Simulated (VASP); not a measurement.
AlN: relaxation of cell and atoms with LDA

AlN:

```
Al N
1.0
     3.01338    0.00000    0.00000
    -1.50669    2.60966    0.00000
     0.00000    0.00000    4.78650
Al N
2 2
Direct
  0.33333 0.66667 0.99789
  0.66667 0.33333 0.49789
  0.33333 0.66667 0.38211
  0.66667 0.33333 0.88211
```

```json
{"Program": "VASP 6.6.1", "Task": "relaxation of cell and atoms", "Functional": "LDA", "Potentials or basis": "VASP PAW LDA potentials, release 64 (Al, N)", "Cutoff": "600 eV", "k mesh": "9 × 9 × 6", "Occupations": "gaussian, width 0.02 eV", "Spin": "no spin polarisation", "Target pressure": "20 GPa", "Dipole correction": "no", "Further INCAR settings": "ALGO = Normal; EDIFF = 1e-07; IBRION = 2; EDIFFG = -0.002; NSW = 100; ISIF = 3"}
```

```yaml
Relaxed_volume: 9.44 Å³/atom
Relaxed_cell: a = 3.017 Å, b = 3.017 Å, c = 4.791 Å, α = 90.00°, β = 90.00°, γ = 120.00°
Space_group_after_relaxing_to_0.1_Å: P6_3mc (No. 186)
Energy_change_on_relaxing_the_run_minimises_the_enthalpy: -3.8 meV/atom
Ionic_steps: 3
Pressure_after_relaxing: 20.0 GPa
Band_gap_on_the_k_mesh: 4.91 eV (least direct gap 5.09 eV)
```

The path:
```csv
step,energy change (eV),largest force (eV/Å),pressure (GPa),volume (Å³)
1,0.0000,0.0014,20.91,37.64
2,-0.0359,0.0027,18.71,37.93
3,-0.0151,0.0002,20.00,37.76
```

Final structure:
```xyz
4
Lattice="3.0166 0.0000 0.0000 -1.5083 2.6125 0.0000 0.0000 0.0000 4.7913" Properties=species:S:1:pos:R:3 pbc="T T T"
Al    0.0000    1.7416    4.7811
Al    1.5083    0.8708    2.3855
N     0.0000    1.7416    1.8308
N     1.5083    0.8708    4.2265
```

Levels at points of the mesh, in eV from the valence-band top:
```tsv
k point	band 5	band 6	band 7	band 8	band 9	band 10	band 11	band 12
(0.00, 0.00, 0.00)	-1.04	-0.34	-0.34	0.00	5.09	7.30	11.31	11.52
(0.00, 0.00, 0.50)	-0.70	-0.70	-0.70	-0.70	7.23	7.23	10.95	10.95
```

Wall time 27 s on 1 thread of Intel Xeon 8481C, on a shared host, peak memory 0.15 GiB.

Caveat: the cell is relaxed towards a set pressure, so the run minimises the enthalpy, not the energy. A k mesh can miss the band edges.
